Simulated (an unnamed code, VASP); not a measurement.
# Two plane-wave programs on TiPdC4N4

```xyz
10
Lattice="5.8969 0.0000 0.0000 0.0000 5.8969 0.0000 0.0000 0.0000 5.8969" Properties=species:S:1:pos:R:3 pbc="T T T"
Ti    2.9484    2.9484    2.9484
Pd    0.0000    0.0000    0.0000
C     1.1481    1.1481    1.1481
C     1.1481    4.7488    4.7488
C     4.7488    1.1481    4.7488
C     4.7488    4.7488    1.1481
N     1.8384    1.8384    1.8384
N     1.8384    4.0584    4.0584
N     4.0584    1.8384    4.0584
N     4.0584    4.0584    1.8384
```

Alike in both runs: functional PBE; k mesh 4 × 4 × 4; occupations gaussian, width 0.1 eV; collinear spin.

The unnamed code relaxed the structure, and its values are those at the end. VASP's run is a single point on that final structure, the one shown.

```csv
,VASP,unnamed code
version,VASP 6.6.1,unnamed code
potentials or method,"VASP PAW PBE potentials, release 64 (Ti_sv, Pd, C, N)","scalar-relativistic, plane waves, PAW"
plane-wave cutoff (eV),520,420
valence electrons in the cell,58,66
```

|  | VASP | unnamed code | unnamed code less VASP |
| --- | --- | --- | --- |
| gap on the k mesh at the Fermi level (eV) | 0.98 | 0.99 | +0.009 |
| least direct gap on the mesh (eV) | 1.02 | 1.03 | +0.008 |
| pressure (GPa) | 0.2 | 0.0 | -0.24 |
| rms of the force components (eV/Å) | 0.125 | 0.009 | -0.1160 |
| net moment per atom (μB) | 0.00 | 0.00 | 0.000 |

One of these differences is far larger than is usual between the two programs; its cause wasn't traced. VASP's potentials hold 58 valence electrons a cell and the unnamed code's 66, so a difference there can come from the potentials and not from the codes. The unnamed code's warnings: seeded moment not kept.

Noted on VASP's run: the standard files for N, O and F lose accuracy on very short bonds.

Run times:

|  | unnamed code | VASP |
| --- | --- | --- |
| wall time | 52 s | not given |
| run on | 1 thread | 1 core |
| processor | Intel Xeon 6975P-C (Granite Rapids) | Intel Xeon Platinum 8488C (Sapphire Rapids) |
| launch command | `dft run input.yaml --threads 1 --pin off --max-ram 2560MiB --backend cpu --events-out ev --progress --plain --runs-dir out` | `mpirun -np 1 vasp_std > vasp.out` |

Each time is that of a single run on a shared host, so it is rough. The unnamed code's time covers its whole relaxation, of 5 steps. The unnamed code was a development build.
